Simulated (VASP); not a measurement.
# Zr2TeS (R-3m) in VASP: a series of runs

Zr2TeS is run at these levels: PBEsol; tasks: single point, relaxation of cell and atoms.

Program: VASP 6.6.1. These are calculated values, not measurements. Logs are shortened: lines on timing, memory, paths and dates and some standing lists are left out, and cuts for length are marked.

### 1 The cell of the first run

It takes space group R-3m (No. 166, trigonal). The conventional cell has a = 3.779 Å, b = 3.779 Å, c = 20.002 Å, α = 90.00°, β = 90.00°, γ = 120.00°. Zr (site symmetry 3m) has 3 S at 2.51 Å and 3 Te at 3.03 Å and 3 Zr at 3.30 Å within 3.3 Å. Within 4.0 Å of Te (site symmetry -3m) lie 6 Zr at 3.03 Å and 6 Te at 3.78 Å and 6 S at 3.98 Å. S (site symmetry -3m) has 6 Zr at 2.51 Å within 3.3 Å.

### 2 Single point, PBEsol

Contents of INCAR:

```
SYSTEM = Zr2TeS
ALGO = Normal
EDIFF = 1E-7
ENCUT = 520
GGA = PS
ISIF = 2
ISMEAR = 0
LASPH = .True.
LCHARG = .False.
LREAL = .False.
LWAVE = .False.
NBANDS = 26
NELM = 100
PREC = Accurate
SIGMA = 0.1
```

Contents of KPOINTS:

```
k-points
0
Gamma
  15 15 15
  0 0 0
```

Contents of POSCAR:

```
Zr2TeS
1.0
    1.8896707229      1.0910019006      6.6674795630
   -1.8896707229      1.0910019006      6.6674795630
    0.0000000000     -2.1820038010      6.6674795630
Zr Te S
2 1 1
Direct
    0.2284570345      0.2284570345      0.2284570345
    0.7715429655      0.7715429655      0.7715429655
    0.0000000000      0.0000000000      0.0000000000
    0.5000000000      0.5000000000      0.5000000000
```

Potentials or basis: VASP PAW PBE potentials, release 64 (Zr_sv, Te, S).

Started as:

```console
> cat potpaw_PBE.64/Zr_sv/POTCAR potpaw_PBE.64/Te/POTCAR potpaw_PBE.64/S/POTCAR > POTCAR
> mpirun -np 1 vasp_std > vasp.out
```

OUTCAR:

```text
SYSTEM = Zr2TeS
   EDIFF = 1E-7
   ENCUT = 520
   GGA = PS
   ISIF = 2
   ISMEAR = 0
   LASPH = .True.
   LREAL = .False.
   NELM = 100
   PREC = Accurate

 ion  position               nearest neighbor table
   1  0.228  0.228  0.228-   4 2.51   4 2.51   4 2.51   3 3.03   3 3.03   3 3.03   2 3.30   2 3.30
                             2 3.30
   2  0.772  0.772  0.772-   4 2.51   4 2.51   4 2.51   3 3.03   3 3.03   3 3.03   1 3.30   1 3.30
                             1 3.30
   3  0.000  0.000  0.000-   2 3.03   1 3.03   2 3.03   2 3.03   1 3.03   1 3.03
   4  0.500  0.500  0.500-   1 2.51   2 2.51   1 2.51   1 2.51   2 2.51   2 2.51

  LATTYP: Found a trigonal (rhomboedric) cell.
 ALAT       =     7.0154418472
 COS(alpha) =     0.8548917159

  Lattice vectors:

 A1 = (   1.8896707229,   1.0910019006,   6.6674795630)
 A2 = (  -1.8896707229,   1.0910019006,   6.6674795630)
 A3 = (   0.0000000000,  -2.1820038010,   6.6674795630)

Analysis of symmetry for initial positions (statically):
=====================================================================
 Subroutine PRICEL returns:
 Original cell was already a primitive cell.

 Routine SETGRP: Setting up the symmetry group for a
 trigonal (rhombohedral) supercell.

 Subroutine GETGRP returns: Found 12 space group operations
 (whereof 12 operations were pure point group operations)
 out of a pool of 12 trial point group operations.

The static configuration has the point symmetry D_3d.

Analysis of symmetry for dynamics (positions and initial velocities):
=====================================================================
 Subroutine PRICEL returns:
 Original cell was already a primitive cell.

 Routine SETGRP: Setting up the symmetry group for a
 trigonal (rhombohedral) supercell.

 Subroutine GETGRP returns: Found 12 space group operations
 (whereof 12 operations were pure point group operations)
 out of a pool of 12 trial point group operations.

The dynamic configuration has the point symmetry D_3d.

 Subroutine INISYM returns: Found 12 space group operations
 (whereof 12 operations are pure point group operations),
 and found     1 'primitive' translations

----------------------------------------------------------------------------------------

                                     Primitive cell

  volume of cell :      82.4754

  direct lattice vectors                    reciprocal lattice vectors
     1.889670723  1.091001901  6.667479563     0.264596363  0.152764781  0.049993904
    -1.889670723  1.091001901  6.667479563    -0.264596363  0.152764781  0.049993904
     0.000000000 -2.182003801  6.667479563     0.000000000 -0.305529562  0.049993904

  length of vectors
     7.015441847  7.015441847  7.015441847     0.309592804  0.309592804  0.309592804

  position of ions in fractional coordinates (direct lattice)
     0.228457035  0.228457035  0.228457035
     0.771542965  0.771542965  0.771542965
     0.000000000  0.000000000  0.000000000
     0.500000000  0.500000000  0.500000000

  ion indices of the primitive-cell ions
   primitive index   ion index
                 1           1
                 2           2
                 3           3
                 4           4

----------------------------------------------------------------------------------------

 KPOINTS: k-points

Automatic generation of k-mesh.
 Grid dimensions read from file:
 generate k-points for:   15   15   15

 Generating k-lattice:

  Cartesian coordinates                     Fractional coordinates (reciprocal lattice)
     0.017639758  0.010184319  0.003332927     0.066666667 -0.000000000  0.000000000
    -0.017639758  0.010184319  0.003332927    -0.000000000  0.066666667  0.000000000
     0.000000000 -0.020368637  0.003332927     0.000000000  0.000000000  0.066666667

  Length of vectors
     0.020639520  0.020639520  0.020639520

  Shift w.r.t. Gamma in fractional coordinates (k-lattice)
     0.000000000  0.000000000  0.000000000

 Subroutine IBZKPT returns following result:
 ===========================================

 Found    344 irreducible k-points:

 Following reciprocal coordinates:
            Coordinates               Weight
  0.000000  0.000000  0.000000      1.000000
  0.066667 -0.000000 -0.000000      6.000000
  0.133333  0.000000 -0.000000      6.000000
  0.200000  0.000000 -0.000000      6.000000
  0.266667  0.000000 -0.000000      6.000000
  0.333333 -0.000000 -0.000000      6.000000
[... 16 lines left out ...]
  0.133333  0.133333 -0.000000      6.000000
  0.200000  0.133333  0.000000     12.000000
 [... further k-points ...]
   k-points           NKPTS =    344   k-points in BZ     NKDIM =    344   number of bands    NBANDS=     26
   number of dos      NEDOS =    301   number of ions     NIONS =      4
   total plane-waves  NPLWV = 157464
   dimension x,y,z NGX =    54 NGY =   54 NGZ =   54
   dimension x,y,z NGXF=   108 NGYF=  108 NGZF=  108
   ions per type =               2   1   1
   NGX,Y,Z   is equivalent  to a cutoff of  12.80, 12.80, 12.80 a.u.
   NGXF,Y,Z  is equivalent  to a cutoff of  25.59, 25.59, 25.59 a.u.
 SYSTEM =  Zr2TeS
   PREC   = accura    normal or accurate (medium, high low for compatibility)
   ISTART =      0    job   : 0-new  1-cont  2-samecut
   ICHARG =      2    charge: 1-file 2-atom 10-const
   ISPIN  =      1    spin polarized calculation?
   LNONCOLLINEAR =      F non collinear calculations
   LSORBIT =      F    spin-orbit coupling
   LASPH  =      T    aspherical Exc in radial PAW
   ENCUT  =  520.0 eV  38.22 Ry    6.18 a.u.  13.04 13.04 13.04*2*pi/ulx,y,z
   NELM   =    100;   NELMIN=  2; NELMDL= -5     # of ELM steps
   EDIFF  = 0.1E-06   stopping-criterion for ELM
   LREAL  =      F    real-space projection
   EDIFFG = 0.1E-05   stopping-criterion for IOM
   NSW    =      0    number of steps for IOM
   IBRION =     -1    ionic relax: 0-MD 1-quasi-New 2-CG
   NFREE  =      0    steps in history (QN), initial steepest desc. (CG)
   ISIF   =      2    stress and relaxation
   ISYM   =      2    0-nonsym 1-usesym 2-fastsym
   POTIM  = 0.5000    time-step for ionic-motion
   TEBEG  =    0.0;   TEEND  =   0.0 temperature during run
   PSTRESS=    0.0 pullay stress
   NELECT =      36.0000    total number of electrons
   NUPDOWN=      -1.0000    fix difference up-down
   EMIN   =  10.00;   EMAX   =-10.00  energy-range for DOS
   EFERMI =   0.00;   METHOD = LEGACY
   ISMEAR =     0;   SIGMA  =   0.10  broadening in eV -4-tet -1-fermi 0-gaus
   EFERMI_NEDOS =   21; number of points for ismear=-14 and -15
   IALGO  =     38    algorithm
   IMIX   =      4    mixing-type and parameters
     AMIX     =   0.40;   BMIX     =  1.00
     AMIX_MAG =   1.60;   BMIX_MAG =  1.00
  volume/ion in A,a.u.               =      20.62       139.14
  Fermi-wavevector in a.u.,A,eV,Ry     =   1.241845  2.346747 20.982627  1.542180
  Thomas-Fermi vector in A             =   2.376225
   LORBIT       =      0    0 simple, 1 ext, 2 COOP (PROOUT), +10 PAW based schemes
   GGA     = PS    functional components
   LHFCALC =     F    Hartree Fock is set to
   AEXX    =    0.0000 exact exchange contribution
   IVDW    =     0    specifies the selected vdW correction
   LEPSILON=     F    determine dielectric tensor
   LRPA    =     F    only Hartree local field effects (RPA)
 non-spin polarized calculation
 Gauss-broadening in eV      SIGMA  =   0.10
  energy-cutoff  :      520.00
  volume of cell :       82.48
 maximum number of plane-waves:      2237
 NGX is ok and might be reduce to    54
   NGX = 27   NGY = 27   NGZ = 27

 number of electron      36.0000001 magnetization

 Free energy of the ion-electron system (eV)
  ---------------------------------------------------
  ext. energy  EPLUGINS =         0.00000000
  ---------------------------------------------------
  free energy    TOTEN  =       -31.00818743 eV

  energy without entropy =      -30.99782212  energy(sigma->0) =      -31.00300477

 E-fermi :  10.4024     XC(G=0): -11.2119

 val. band max:       10.4008409921   @ k =   0.2667   0.1333   0.0667
 cond. band min:      10.4033137917   @ k =   0.2667   0.2000  -0.0000
 fundamental gap:      0.0024727996
 Fermi energy:        10.4023680257

 k-point     1 :       0.0000    0.0000    0.0000
  band No.  band energies     occupation
      1     -39.1168      2.00000
      2     -39.0580      2.00000
      3     -17.4823      2.00000
      4     -17.2124      2.00000
      5     -17.2124      2.00000
      6     -17.1357      2.00000
[... 18 lines left out ...]
     25      12.2351      0.00000
     26      14.2762      0.00000

 k-point     2 :       0.0667   -0.0000   -0.0000
  band No.  band energies     occupation
      1     -39.1156      2.00000
      2     -39.0580      2.00000
      3     -17.4799      2.00000
      4     -17.2256      2.00000
      5     -17.2170      2.00000
      6     -17.1421      2.00000
[... 18 lines left out ...]
     25      12.4056      0.00000
     26      14.5748      0.00000

 k-point     3 :       0.1333    0.0000   -0.0000
  band No.  band energies     occupation
      1     -39.1122      2.00000
      2     -39.0579      2.00000
      3     -17.4741      2.00000
      4     -17.2608      2.00000
      5     -17.2295      2.00000
      6     -17.1590      2.00000
[... 18 lines left out ...]
     25      12.9083      0.00000
     26      14.5960      0.00000

 k-point     4 :       0.2000    0.0000   -0.0000
  band No.  band energies     occupation
      1     -39.1068      2.00000
      2     -39.0581      2.00000
      3     -17.4694      2.00000
      4     -17.3083      2.00000
      5     -17.2465      2.00000
      6     -17.1794      2.00000
[... 18 lines left out ...]
     25      13.5338      0.00000
     26      14.1525      0.00000
[... 496 lines left out ...]
      1     -39.1133      2.00000
      2     -39.0579      2.00000
      3     -17.4760      2.00000
      4     -17.2478      2.00000
      5     -17.2284      2.00000
      6     -17.1516      2.00000
[... 18 lines left out ...]
     25      12.6987      0.00000
     26      14.8330      0.00000

 k-point    23 :       0.1333    0.1333   -0.0000
  band No.  band energies     occupation
      1     -39.1121      2.00000
      2     -39.0580      2.00000
      3     -17.4733      2.00000
      4     -17.2615      2.00000
      5     -17.2299      2.00000
      6     -17.1584      2.00000
[... 18 lines left out ...]
     25      12.8480      0.00000
     26      14.8244      0.00000

 k-point    24 :       0.2000    0.1333    0.0000
  band No.  band energies     occupation
      1     -39.1089      2.00000
      2     -39.0580      2.00000
      3     -17.4695      2.00000
      4     -17.2877      2.00000
      5     -17.2480      2.00000
      6     -17.1654      2.00000
[... 18 lines left out ...]
     25      13.3205      0.00000
     26      14.2931      0.00000

 [... further k-points ...]

------------------------ aborting loop because EDIFF is reached ----------------------------------------

  FORCE on cell =-STRESS in cart. coord.  units (eV):
  Direction    XX          YY          ZZ          XY          YZ          ZX
  --------------------------------------------------------------------------------------
  -------------------------------------------------------------------------------------
  Total        0.1037114      0.1037114      0.0950850     -0.0000000      0.0000000     -0.0000000
  in kB        2.0147100      2.0147100      1.8471328     -0.0000000      0.0000000     -0.0000000
  external PRESSURE =       1.9588509 kB  Pullay stress =       0.0000000 kB

 VOLUME and BASIS-vectors are now :
 -----------------------------------------------------------------------------
  energy-cutoff  :      520.00
  volume of cell :       82.48
      direct lattice vectors                 reciprocal lattice vectors
     1.889670723  1.091001901  6.667479563     0.264596363  0.152764781  0.049993904
    -1.889670723  1.091001901  6.667479563    -0.264596363  0.152764781  0.049993904
     0.000000000 -2.182003801  6.667479563     0.000000000 -0.305529562  0.049993904

 POSITION                                       TOTAL-FORCE (eV/Angst)
 -----------------------------------------------------------------------------------
      0.00000      0.00000      4.56970         0.000000      0.000000      0.015481
      0.00000      0.00000     15.43274         0.000000     -0.000000     -0.015481
      0.00000      0.00000      0.00000         0.000000     -0.000000     -0.000000
      0.00000      0.00000     10.00122         0.000000     -0.000000     -0.000000
 -----------------------------------------------------------------------------------
    total drift:                               -0.000000     -0.000000      0.000000

  FREE ENERGIE OF THE ION-ELECTRON SYSTEM (eV)
  ---------------------------------------------------
  free  energy   TOTEN  =       -31.0081874258 eV

  energy  without entropy=      -30.9978221161  energy(sigma->0) =      -31.00300477
```

It took 32 min on 1 thread of Intel Xeon Platinum 8488C (Sapphire Rapids), shared host; peak memory 0.93 GiB.

Results:

```yaml
Free_energy: -31.0082 eV
Pressure: 0.2 GPa
Largest_force: 0.015 eV/Å
Band_gap_on_the_k_mesh: zero (band 18 reaches 11.29 eV, above the bottom of band 19 at 9.94 eV)
```

Forces on the atoms (eV/Å):
```
Zr   0.000  0.000  0.015
Zr   0.000  0.000 -0.015
Te   0.000  0.000  0.000
S    0.000  0.000  0.000
```

Caveat: the PAW data sets were made with another functional, which shifts forces and pressure a little; spin-orbit coupling is left out, which moves the levels of the heavy elements.

(Continued in part 2 of 3.)
